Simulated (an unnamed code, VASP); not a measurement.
# Two plane-wave programs on Hf

```
Hf
1.0
     2.78580    0.00000    0.00000
     0.00000    2.78580    0.00000
     0.00000    0.00000    2.78580
Hf
1
Direct
  0.00000 0.00000 0.00000
```

Alike in both runs: task single point; functional LDA; k mesh 13 × 13 × 13; occupations fermi-dirac, width 0.1 eV; no spin polarisation.

|  | VASP | unnamed code |
| --- | --- | --- |
| version | VASP 6.6.1 | unnamed code |
| potentials or method | VASP PAW LDA potentials, release 64 (Hf_pv), cutoff 520 eV | plane waves (420 eV) with PAW, scalar-relativistic |
| valence electrons in the cell | 10 | 26 |

|  | VASP | unnamed code | unnamed code less VASP |
| --- | --- | --- | --- |
| pressure (GPa) | 4.2 | 4.2 | +0.02 |

LDA's correlation is that of Perdew and Zunger in VASP and of Perdew and Wang (1992) in the unnamed code. VASP's potentials hold 10 valence electrons a cell and the unnamed code's 26, so a difference there can come from the potentials and not from the codes.

Spin-orbit coupling is off throughout.
